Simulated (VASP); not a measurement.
Here is a VASP 6.6.1 calculation.

INCAR

```
PREC = Accurate
ENCUT = 500
EDIFF = 1E-6
ISMEAR = 0
SIGMA = 0.0148
LREAL = False
LASPH = True
NELM = 120
ALGO = Normal
ISIF = 2
LWAVE = False
LCHARG = False
GGA = PE
NBANDS = 27
GGA_COMPAT = False
```

The input KPOINTS:

```
regular mesh
0
Gamma
  5 5 3
```

File POSCAR:

```
CrBr
1.0
    2.1302820000      3.2923050000      0.0000000000
    2.1302820000     -3.2923050000      0.0000000000
    1.3634250000      0.0000000000     -6.6421040000
Cr Br
2 2
Direct
    0.0000000000      0.0000000000      0.0000000000
    0.0000000000      0.0000000000      0.5000000000
    0.3200000000      0.6800000000      0.7500000000
    0.6800000000      0.3200000000      0.2500000000
```

Potentials or basis: VASP PAW PBE potentials, release 64 (Cr_pv, Br).

Command:

```sh
$ cat potpaw_PBE.64/Cr_pv/POTCAR potpaw_PBE.64/Br/POTCAR > POTCAR
$ mpirun -np 1 vasp_std > vasp.out
```

What does it give for the pressure?

-12.2 GPa.

What does it give for the largest force?

0.185 eV/Å.

Estimate the band gap on the k mesh.

zero (bands 19 and 20 overlap by 0.31 eV).

Forces in eV/Å, atoms in the order of the input:
```
Cr   0.000  0.000  0.000
Cr   0.000  0.000  0.000
Br   0.000 -0.185  0.000
Br   0.000  0.185  0.000
```

Caveat: the stress differs along the axes, from -15 to -9 GPa; the run has no spin polarisation; semilocal functionals often make such compounds metallic where correlation or magnetic order opens a gap, which also shifts bond lengths. Spin polarisation is off, so any magnetic state and its effect on volume and gap are missing.

Cost: the PBE single point behind this (4 atoms in its input) needed 67 s on one MPI rank of Intel Xeon (Emerald Rapids). The host was shared with other jobs.
